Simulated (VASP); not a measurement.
Here is a VASP 6.6.1 calculation.

The input POSCAR:

```
MgIn15P15
1.0
   -5.9082634700      5.9082634700     -5.9082634700
    5.9082634700      5.9082634700      5.9082634700
    5.9082634700     -5.9082634700     -5.9082634700
In Mg P
15 1 15
Direct
    0.0049431200      0.0008144500      0.0005400000
   -0.0027172800      0.2470014500      0.7465883200
    0.0004251800      0.4939587300      0.5004881400
    0.0261075500      0.7707110100      0.2754326700
    0.2511628100     -0.0042298100      0.7254271300
    0.2511063000      0.4938143600      0.2498765900
    0.2511201300      0.7509787800     -0.0009089600
    0.4757317200     -0.0043754400      0.5004870400
    0.4971823000      0.2469266300      0.2467371500
    0.5048508600      0.5007341300      0.0003968800
    0.5017005700      0.7444470500      0.7510961800
    0.7511867700      0.0009067500      0.2543699500
    0.7524981700      0.2523657800      0.0018667200
    0.7508907600      0.5006575500      0.7541840700
    0.7496897200      0.7510415700      0.5004840300
    0.2509850500      0.2491419700      0.5004827800
    0.0051251100     -0.0014068000      0.7452818600
    0.0058379500      0.5060557600      0.2552003500
    0.0062353900      0.7536588400      0.0095540200
    0.0054485700      0.2442439500      0.5004874500
    0.2510402400      0.2440809200      0.2548999100
    0.2510802400      0.4992531800     -0.0005070200
    0.2511090400      0.7513549100      0.7457634200
    0.4958732900     -0.0014874800      0.2545390300
    0.4971396400      0.2445670100     -0.0086211900
    0.4966074100      0.4896862000      0.7460570700
    0.4963195400      0.7512995100      0.5004819800
    0.7520888400      0.0002547600      0.0014706300
    0.7418109700      0.2444541200      0.7464175200
    0.7500199200      0.4993049700      0.5004610900
    0.7602846500      0.7537722200      0.2556578900
```

INCAR.step1

```
SYSTEM = MgIn15P15
  PREC = Accurate
  ENCUT = 520
  EDIFF = 1E-5
  ISMEAR = -1
  SIGMA = 0.01
  LREAL = Auto
  LASPH = .True.
  NELM = 120
  ALGO = Normal
  ISIF = 2
  LWAVE = .True.
  LCHARG = .False.
  GGA = PE
  NBANDS = 157
  GGA_COMPAT = .False.
```

INCAR.step2

```
SYSTEM = MgIn15P15
  PREC = Accurate
  ENCUT = 520
  EDIFF = 1E-6
  ISMEAR = -1
  SIGMA = 0.01
  LREAL = Auto
  LASPH = .True.
  NELM = 120
  ALGO = Normal
  ISIF = 2
  LWAVE = .False.
  LCHARG = .False.
  GGA = PE
  LHFCALC = .True.
  AEXX = 0.25
  PRECFOCK = Fast
  ISTART = 1
  NBANDS = 157
  GGA_COMPAT = .False.
```

The input KPOINTS:

```
Automatic mesh
0
Gamma
  1 1 1
  0 0 0
```

Potentials or basis: VASP PAW PBE potentials, release 64 (In_d, Mg, P).

The run is started by

```sh
$ cat potpaw_PBE.64/In_d/POTCAR potpaw_PBE.64/Mg/POTCAR potpaw_PBE.64/P/POTCAR > POTCAR
$ cp INCAR.step1 INCAR
$ mpirun -np 1 vasp_gam > vasp.out
$ cp INCAR.step2 INCAR
$ mpirun -np 1 vasp_gam > vasp.out
```

(1) What does it give for the pressure?

(2) What does it give for the largest force?

Answers

(1) -2.0 GPa.

(2) 0.190 eV/Å.

Caveat: the k points lie up to 0.75 Å⁻¹ apart; the PAW data sets were made with another functional, which shifts forces and pressure a little.

The PBE0 single point behind this (31 atoms in its input) took 42 min of wall time on one MPI rank of Intel Xeon 8259CL. The host was shared, so the time is rough.
